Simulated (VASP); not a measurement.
# KBr (F-43m) in VASP: settings compared

The runs below take KBr through single point, with LDA, PBEsol, PBE.

All numbers are computed with VASP 6.6.1; they aren't measurements. Logs are shortened: lines on timing, memory, paths and dates and some standing lists are left out, and cuts for length are marked.

### 1 The cell of the first run

Symmetry: F-43m, No. 216, cubic system. The conventional cell has a = 7.124 Å, b = 7.124 Å, c = 7.124 Å, α = 90.00°, β = 90.00°, γ = 90.00°. Within 4.1 Å of K (site symmetry -43m) lie 4 Br at 3.08 Å. Within 4.1 Å of Br (site symmetry -43m) lie 4 K at 3.08 Å.

### 2 Single point, LDA

Contents of INCAR:

```
ALGO = Normal ; EDIFF = 1E-6
ENCUT = 520 ; ISIF = 2
ISMEAR = -1 ; LASPH = True
LCHARG = False ; LREAL = False
LWAVE = False ; NBANDS = 15
NELM = 100 ; PREC = Accurate
SIGMA = 0.02
```

Contents of KPOINTS:

```
k-points
0
Gamma
  6 6 6
```

Contents of POSCAR:

```
KBr
1.0
    0.0000000000      3.5619796141      3.5619796141
    3.5619796141      0.0000000000      3.5619796141
    3.5619796141      3.5619796141      0.0000000000
K Br
1 1
Direct
    0.0000000000      0.0000000000      0.0000000000
    0.2500000000      0.2500000000      0.2500000000
```

Potentials or basis: VASP PAW LDA potentials, release 64 (K_sv, Br).

Started as:

```sh
$ cat potpaw_LDA.64/K_sv/POTCAR potpaw_LDA.64/Br/POTCAR > POTCAR
$ mpirun -np 1 vasp_std > vasp.out
```

OUTCAR:

```text
EDIFF = 1E-6
   ENCUT = 520
   ISIF = 2
   ISMEAR = -1
   LASPH = True
   LREAL = False
   NELM = 100
   PREC = Accurate

 ion  position               nearest neighbor table
   1  0.000  0.000  0.000-   2 3.08   2 3.08   2 3.08   2 3.08
   2  0.250  0.250  0.250-   1 3.08   1 3.08   1 3.08   1 3.08

  LATTYP: Found a face centered cubic cell.
 ALAT       =     7.1239592282

  Lattice vectors:

 A1 = (   0.0000000000,   3.5619796141,   3.5619796141)
 A2 = (   3.5619796141,   0.0000000000,   3.5619796141)
 A3 = (   3.5619796141,   3.5619796141,   0.0000000000)

Analysis of symmetry for initial positions (statically):
=====================================================================
 Subroutine PRICEL returns:
 Original cell was already a primitive cell.

 Routine SETGRP: Setting up the symmetry group for a
 face centered cubic supercell.

 Subroutine GETGRP returns: Found 24 space group operations
 (whereof 24 operations were pure point group operations)
 out of a pool of 48 trial point group operations.

The static configuration has the point symmetry T_d .

Analysis of symmetry for dynamics (positions and initial velocities):
=====================================================================
 Subroutine PRICEL returns:
 Original cell was already a primitive cell.

 Routine SETGRP: Setting up the symmetry group for a
 face centered cubic supercell.

 Subroutine GETGRP returns: Found 24 space group operations
 (whereof 24 operations were pure point group operations)
 out of a pool of 48 trial point group operations.

The dynamic configuration has the point symmetry T_d .

 Subroutine INISYM returns: Found 24 space group operations
 (whereof 24 operations are pure point group operations),
 and found     1 'primitive' translations

----------------------------------------------------------------------------------------

                                     Primitive cell

  volume of cell :      90.3866

  direct lattice vectors                    reciprocal lattice vectors
     0.000000000  3.561979614  3.561979614    -0.140371382  0.140371382  0.140371382
     3.561979614  0.000000000  3.561979614     0.140371382 -0.140371382  0.140371382
     3.561979614  3.561979614  0.000000000     0.140371382  0.140371382 -0.140371382

  length of vectors
     5.037399879  5.037399879  5.037399879     0.243130365  0.243130365  0.243130365

  position of ions in fractional coordinates (direct lattice)
     0.000000000  0.000000000  0.000000000
     0.250000000  0.250000000  0.250000000

  ion indices of the primitive-cell ions
   primitive index   ion index
                 1           1
                 2           2

----------------------------------------------------------------------------------------

 KPOINTS: k-points

Automatic generation of k-mesh.
 Grid dimensions read from file:
 generate k-points for:    6    6    6

 Generating k-lattice:

  Cartesian coordinates                     Fractional coordinates (reciprocal lattice)
    -0.023395230  0.023395230  0.023395230     0.166666667  0.000000000  0.000000000
     0.023395230 -0.023395230  0.023395230     0.000000000  0.166666667  0.000000000
     0.023395230  0.023395230 -0.023395230     0.000000000  0.000000000  0.166666667

  Length of vectors
     0.040521728  0.040521728  0.040521728

  Shift w.r.t. Gamma in fractional coordinates (k-lattice)
     0.000000000  0.000000000  0.000000000

 Subroutine IBZKPT returns following result:
 ===========================================

 Found     16 irreducible k-points:

 Following reciprocal coordinates:
            Coordinates               Weight
  0.000000  0.000000  0.000000      1.000000
  0.166667  0.000000  0.000000      8.000000
  0.333333  0.000000  0.000000      8.000000
  0.500000  0.000000  0.000000      4.000000
  0.166667  0.166667  0.000000      6.000000
  0.333333  0.166667  0.000000     24.000000
[... 8 lines left out ...]
 -0.333333  0.333333  0.166667     24.000000
 -0.333333  0.500000  0.166667     12.000000
   k-points           NKPTS =     16   k-points in BZ     NKDIM =     16   number of bands    NBANDS=     15
   number of dos      NEDOS =    301   number of ions     NIONS =      2
   total plane-waves  NPLWV =  64000
   dimension x,y,z NGX =    40 NGY =   40 NGZ =   40
   dimension x,y,z NGXF=    80 NGYF=   80 NGZF=   80
   ions per type =               1   1
   NGX,Y,Z   is equivalent  to a cutoff of  13.20, 13.20, 13.20 a.u.
   NGXF,Y,Z  is equivalent  to a cutoff of  26.40, 26.40, 26.40 a.u.
 SYSTEM =  unknown system
   PREC   = accura    normal or accurate (medium, high low for compatibility)
   ISTART =      0    job   : 0-new  1-cont  2-samecut
   ICHARG =      2    charge: 1-file 2-atom 10-const
   ISPIN  =      1    spin polarized calculation?
   LNONCOLLINEAR =      F non collinear calculations
   LSORBIT =      F    spin-orbit coupling
   LASPH  =      T    aspherical Exc in radial PAW
   ENCUT  =  520.0 eV  38.22 Ry    6.18 a.u.   9.37  9.37  9.37*2*pi/ulx,y,z
   NELM   =    100;   NELMIN=  2; NELMDL= -5     # of ELM steps
   EDIFF  = 0.1E-05   stopping-criterion for ELM
   LREAL  =      F    real-space projection
   EDIFFG = 0.1E-04   stopping-criterion for IOM
   NSW    =      0    number of steps for IOM
   IBRION =     -1    ionic relax: 0-MD 1-quasi-New 2-CG
   NFREE  =      0    steps in history (QN), initial steepest desc. (CG)
   ISIF   =      2    stress and relaxation
   ISYM   =      2    0-nonsym 1-usesym 2-fastsym
   POTIM  = 0.5000    time-step for ionic-motion
   TEBEG  =    0.0;   TEEND  =   0.0 temperature during run
   PSTRESS=    0.0 pullay stress
   NELECT =      16.0000    total number of electrons
   NUPDOWN=      -1.0000    fix difference up-down
   EMIN   =  10.00;   EMAX   =-10.00  energy-range for DOS
   EFERMI =   0.00;   METHOD = LEGACY
   ISMEAR =    -1;   SIGMA  =   0.02  broadening in eV -4-tet -1-fermi 0-gaus
   EFERMI_NEDOS =   21; number of points for ismear=-14 and -15
   IALGO  =     38    algorithm
   IMIX   =      4    mixing-type and parameters
     AMIX     =   0.40;   BMIX     =  1.00
     AMIX_MAG =   1.60;   BMIX_MAG =  1.00
  volume/ion in A,a.u.               =      45.19       304.98
  Fermi-wavevector in a.u.,A,eV,Ry     =   0.919207  1.737050 11.496131  0.844942
  Thomas-Fermi vector in A             =   2.044375
   LORBIT       =      0    0 simple, 1 ext, 2 COOP (PROOUT), +10 PAW based schemes
   GGA     = CA    functional components
   LHFCALC =     F    Hartree Fock is set to
   AEXX    =    0.0000 exact exchange contribution
   IVDW    =     0    specifies the selected vdW correction
   LEPSILON=     F    determine dielectric tensor
   LRPA    =     F    only Hartree local field effects (RPA)
 non-spin polarized calculation
  energy-cutoff  :      520.00
  volume of cell :       90.39
 maximum number of plane-waves:      2457
 NGX is ok and might be reduce to    40

 number of electron      16.0000002 magnetization

 Free energy of the ion-electron system (eV)
  ---------------------------------------------------
  ext. energy  EPLUGINS =         0.00000000
  ---------------------------------------------------
  free energy    TOTEN  =        -6.50334704 eV

  energy without entropy =       -6.50334704  energy(sigma->0) =       -6.50334704

 E-fermi :  -2.5424     XC(G=0):  -6.7852

 val. band max:       -3.0679604238   @ k =  -0.3333   0.3333   0.0000
 cond. band min:       1.0715131283   @ k =   0.0000   0.0000   0.0000
 fundamental gap:      4.1394735521
 Fermi energy:        -2.5424202118

 k-point     1 :       0.0000    0.0000    0.0000
  band No.  band energies     occupation
      1     -30.2233      2.00000
      2     -15.0048      2.00000
      3     -13.9770      2.00000
      4     -13.9770      2.00000
      5     -13.9770      2.00000
      6      -3.1049      2.00000
      7      -3.1049      2.00000
      8      -3.1049      2.00000
      9       1.0715      0.00000
     10       5.5194      0.00000
     11       5.5194      0.00000
     12       6.6477      0.00000
     13       6.6477      0.00000
     14       6.6477      0.00000
     15       7.5712      0.00000

 k-point     2 :       0.1667    0.0000    0.0000
  band No.  band energies     occupation
      1     -30.2225      2.00000
      2     -15.0642      2.00000
      3     -13.9798      2.00000
      4     -13.9798      2.00000
      5     -13.9092      2.00000
      6      -3.2505      2.00000
      7      -3.0964      2.00000
      8      -3.0964      2.00000
      9       1.5589      0.00000
     10       5.2406      0.00000
     11       5.2406      0.00000
     12       6.2714      0.00000
     13       6.7374      0.00000
     14       7.2054      0.00000
     15       7.2054      0.00000

 k-point     3 :       0.3333    0.0000    0.0000
  band No.  band energies     occupation
      1     -30.2210      2.00000
      2     -15.1649      2.00000
      3     -13.9853      2.00000
      4     -13.9853      2.00000
      5     -13.7925      2.00000
      6      -3.4701      2.00000
      7      -3.0806      2.00000
      8      -3.0806      2.00000
      9       2.5966      0.00000
     10       4.9339      0.00000
     11       5.0782      0.00000
     12       5.0782      0.00000
     13       6.7014      0.00000
     14       6.8997      0.00000
     15       6.8997      0.00000
[... 199 lines left out ...]
 k-point    15 :      -0.3333    0.3333    0.1667
  band No.  band energies     occupation
      1     -30.2195      2.00000
      2     -15.2454      2.00000
      3     -14.0138      2.00000
      4     -13.9982      2.00000
      5     -13.6658      2.00000
      6      -3.4235      2.00000
      7      -3.2807      2.00000
      8      -3.0757      2.00000
      9       3.2327      0.00000
     10       4.0137      0.00000
     11       5.2310      0.00000
     12       5.7347      0.00000
     13       6.6669      0.00000
     14       7.2015      0.00000
     15       7.4315      0.00000

 k-point    16 :      -0.3333    0.5000    0.1667
  band No.  band energies     occupation
      1     -30.2192      2.00000
      2     -15.2581      2.00000
      3     -14.0121      2.00000
      4     -14.0043      2.00000
      5     -13.6477      2.00000
      6      -3.4973      2.00000
      7      -3.2147      2.00000
      8      -3.0804      2.00000
      9       2.9962      0.00000
     10       4.0123      0.00000
     11       6.0253      0.00000
     12       6.1132      0.00000
     13       6.3737      0.00000
     14       6.8470      0.00000
     15       7.3471      0.00000

------------------------ aborting loop because EDIFF is reached ----------------------------------------

  FORCE on cell =-STRESS in cart. coord.  units (eV):
  Direction    XX          YY          ZZ          XY          YZ          ZX
  --------------------------------------------------------------------------------------
  -------------------------------------------------------------------------------------
  Total        0.0293550      0.0293550      0.0293550     -0.0000000      0.0000000      0.0000000
  in kB        0.5203414      0.5203414      0.5203414     -0.0000000      0.0000000      0.0000000
  external PRESSURE =       0.5203414 kB  Pullay stress =       0.0000000 kB

 VOLUME and BASIS-vectors are now :
 -----------------------------------------------------------------------------
  energy-cutoff  :      520.00
  volume of cell :       90.39
      direct lattice vectors                 reciprocal lattice vectors
     0.000000000  3.561979614  3.561979614    -0.140371382  0.140371382  0.140371382
     3.561979614  0.000000000  3.561979614     0.140371382 -0.140371382  0.140371382
     3.561979614  3.561979614  0.000000000     0.140371382  0.140371382 -0.140371382

 POSITION                                       TOTAL-FORCE (eV/Angst)
 -----------------------------------------------------------------------------------
      0.00000      0.00000      0.00000        -0.000000     -0.000000     -0.000000
      1.78099      1.78099      1.78099         0.000000      0.000000      0.000000
 -----------------------------------------------------------------------------------
    total drift:                               -0.000000     -0.000000     -0.000000

  FREE ENERGIE OF THE ION-ELECTRON SYSTEM (eV)
  ---------------------------------------------------
  free  energy   TOTEN  =        -6.5033470387 eV

  energy  without entropy=       -6.5033470387  energy(sigma->0) =       -6.50334704
```

Run time: 26 s. Hardware: 1 thread of Intel Xeon 6975P-C (Granite Rapids), shared host; peak memory 0.19 GiB.

Results:

```yaml
Free_energy: -6.5033 eV
Pressure: 0.1 GPa
Band_gap_on_the_k_mesh: 4.14 eV (least direct gap 4.18 eV)
```

Caveat: the structure was generated, so it needn't be the stable form of KBr.

### 3 Single point, PBEsol

This run uses another cell than the first one, of 48.69 Å³/atom.

Contents of INCAR:

```
  PREC = Accurate
  ENCUT = 520
  EDIFF = 1E-6
  ISMEAR = -1
  SIGMA = 0.02
  LREAL = F
  LASPH = T
  NELM = 60
  ALGO = Normal
  ISIF = 2
  LWAVE = F
  LCHARG = F
  GGA = PS
  NBANDS = 15
```

Contents of KPOINTS:

```
regular mesh
0
Gamma
  6 6 6
```

Contents of POSCAR:

```
KBr
1.0
    0.0000000000      3.6515098606      3.6515098606
    3.6515098606      0.0000000000      3.6515098606
    3.6515098606      3.6515098606      0.0000000000
K Br
1 1
Direct
    0.0000000000      0.0000000000      0.0000000000
    0.2500000000      0.2500000000      0.2500000000
```

Potentials or basis: VASP PAW PBE potentials, release 64 (K_sv, Br).

Started as:

```sh
$ cat potpaw_PBE.64/K_sv/POTCAR potpaw_PBE.64/Br/POTCAR > POTCAR
$ mpirun -np 1 vasp_std > vasp.out
```

It took 42 s on 1 thread of Intel Xeon 6975P-C (Granite Rapids), shared host; peak memory 0.23 GiB.

It converged, with:

```
Free energy            : -6.2291 eV
Pressure               : 0.1 GPa
Band gap on the k mesh : 4.34 eV (least direct gap 4.36 eV)
```

Levels at points of the mesh, in eV from the valence-band top:
```tsv
k point	band 4	band 5	band 6	band 7	band 8	band 9	band 10	band 11	band 12	band 13
(0.00, 0.00, 0.00)	-11.13	-11.13	-0.02	-0.02	-0.02	4.34	8.65	8.65	9.68	9.68
(0.50, 0.00, 0.00)	-11.14	-10.91	-0.41	0.00	0.00	6.60	7.10	8.26	8.26	9.68
(0.50, 0.50, 0.00)	-11.15	-10.84	-0.46	-0.01	-0.01	6.13	7.20	9.14	9.56	9.56
```

Caveat: the structure was generated, so it needn't be the stable form of KBr; the PAW data sets were made with another functional, which shifts forces and pressure a little. A k mesh can miss the band edges.

### 4 Single point, PBE

This run uses another cell than the first one, of 50.17 Å³/atom.

Contents of INCAR:

```
SYSTEM = KBr
ALGO = Normal
EDIFF = 1E-6
ENCUT = 520
GGA = PE
ISIF = 2
ISMEAR = -1
LASPH = .TRUE.
LCHARG = .TRUE.
LELF = .TRUE.
LREAL = .FALSE.
LVHAR = .TRUE.
LWAVE = .FALSE.
NBANDS = 15
NELM = 80
PREC = Accurate
SIGMA = 0.02
```

Contents of KPOINTS:

```
k-points
0
G
  6 6 6
  0 0 0
```

Contents of POSCAR:

```
KBr
1.0
    0.0000000000      3.6882992884      3.6882992884
    3.6882992884      0.0000000000      3.6882992884
    3.6882992884      3.6882992884      0.0000000000
K Br
1 1
Direct
    0.0000000000      0.0000000000      0.0000000000
    0.2500000000      0.2500000000      0.2500000000
```

Started as:

```sh
$ cat potpaw_PBE.64/K_sv/POTCAR potpaw_PBE.64/Br/POTCAR > POTCAR
$ mpirun -np 1 vasp_std > vasp.out
```

Wall time 31 s (1 thread of Intel Xeon 6975P-C (Granite Rapids), shared host); peak memory 0.24 GiB.

It converged, with:

```
Free energy            : -6.0348 eV
Pressure               : 0.3 GPa
Band gap on the k mesh : 4.28 eV (least direct gap 4.30 eV)
```

Levels at points of the mesh, in eV from the valence-band top:
```csv
k point,band 4,band 5,band 6,band 7,band 8,band 9,band 10,band 11,band 12,band 13
"(0.00, 0.00, 0.00)",-11.28,-11.28,-0.02,-0.02,-0.02,4.28,8.62,8.62,9.61,9.61
"(0.50, 0.00, 0.00)",-11.29,-11.06,-0.39,0.00,0.00,6.53,6.98,8.21,8.21,9.60
"(0.50, 0.50, 0.00)",-11.30,-11.00,-0.44,-0.02,-0.02,6.07,7.18,8.93,9.46,9.46
```

Caveat: the structure was generated, so it needn't be the stable form of KBr.

(Part 1 of 2 ends here.)
